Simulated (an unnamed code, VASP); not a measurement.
**B3As2N: VASP beside the unnamed code**

```
N B As
1.0
    -1.57062    4.68639    2.20446
     1.57062   -4.68639    2.20446
     1.57062    4.68639   -2.20446
N B As
1 3 2
Cartesian
  0.0000 0.0000 -0.0568
  1.5706 0.0000 0.8308
  1.5706 3.3904 1.2634
  0.0000 1.2960 3.4678
  0.0000 3.1549 0.0029
  0.0000 6.2179 0.0029
```

Alike in both runs: task single point; functional PBE; k mesh 10 × 10 × 10; occupations fermi-dirac, width 0.02 eV; no spin polarisation.

```csv
,VASP,unnamed code
version,VASP 6.6.1,unnamed code
potentials or method,"VASP PAW PBE potentials, release 64 (N, B, As)","plane waves, PAW"
plane-wave cutoff (eV),520,420
valence electrons in the cell,24,44
```

The unnamed code gave:

```
pressure (GPa)                     : 2.2
rms of the force components (eV/Å) : 0.069
```

Problem. What did VASP give for the same quantities?

Solution. Pressure (GPa): 3.0; rms of the force components (eV/Å): 0.093.

VASP's potentials hold 24 valence electrons a cell and the unnamed code's 44, so a difference there can come from the potentials and not from the codes.

Cost of the runs:

- unnamed code: 16 s of wall time on 4 threads of an Intel Xeon at 2.5 GHz (Skylake/Cascade Lake), started by `dft run input.yaml --threads 4 --pin off --max-ram 6451MiB --backend cpu --events-out ev --progress --plain --runs-dir out`.

Each run was timed once on a host shared with other jobs, which can slow it. A run may also have computed things that aren't shown. The unnamed code was a development build.
